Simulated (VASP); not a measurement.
Wanted: the native input for a VASP 6.6.1 run.

```yaml
Task: single point
Functional: PBE
Potentials_or_basis: VASP PAW PBE potentials, release 64 (Ti_sv, W_sv)
Cutoff: 520 eV
k_mesh: 3 × 3 × 3
Occupations: gaussian, width 0.05 eV
Spin: no spin polarisation
Dipole_correction: no
Further_INCAR_settings: LREAL = Auto; ALGO = Normal; EDIFF = 1e-07; NBANDS = 117
```

The structure of TiW14 (a cell with a defect) lies in POSCAR:

```
TiW14
1.0
    6.3200000000      0.0000000000      0.0000000000
    0.0000000000      6.3200000000      0.0000000000
    0.0000000000      0.0000000000      6.3200000000
Ti W
1 14
Direct
    0.0072673364     -0.0067344949      0.0078912930
    0.4976476759      0.0000610707      0.0011860089
    0.0005231903      0.5028811345      0.0011782969
    0.0005756531      0.0000475789      0.4983035191
    0.2511928024      0.2542489969      0.2519749493
    0.4947554397      0.5058728750      0.0044221301
    0.4947508077     -0.0031810447      0.4953960176
    0.7500537975      0.2504375690      0.2495367305
    0.0037886496      0.5058179888      0.4953692404
    0.2489324792      0.2504363108      0.7507480353
    0.4985411853      0.5020639060      0.4991891637
    0.7463898939      0.7492377182      0.2519585436
    0.7474959953      0.2530452228      0.7481650827
    0.2512542493      0.7492549730      0.7470652900
    0.7500305444      0.7516122950      0.7507362990
```

One way to write it, as run:

INCAR

```
SYSTEM = TiW14
PREC = Accurate
ENCUT = 520
EDIFF = 1E-7
ISMEAR = 0
SIGMA = 0.05
LREAL = Auto
LASPH = .TRUE.
NELM = 80
ALGO = Normal
ISIF = 2
LWAVE = .FALSE.
LCHARG = .FALSE.
GGA = PE
NBANDS = 117
```

KPOINTS

```
regular mesh
0
G
  3 3 3
  0 0 0
```

Potentials or basis: VASP PAW PBE potentials, release 64 (Ti_sv, W_sv).

Run with:

```console
$ cat potpaw_PBE.64/Ti_sv/POTCAR potpaw_PBE.64/W_sv/POTCAR > POTCAR
$ mpirun -np 1 vasp_std > vasp.out
```

It gave:

* Pressure: -0.2 GPa
* Largest force: 0.022 eV/Å
* Band gap on the k mesh: zero (bands 104 and 105 overlap by 0.90 eV)

Caveat: spin-orbit coupling is left out, which moves the levels of the heavy elements.

It took 16 min on 1 thread of Intel(R) Xeon(R) Processor (Emerald Rapids) (shared host), peak memory 0.48 GiB.
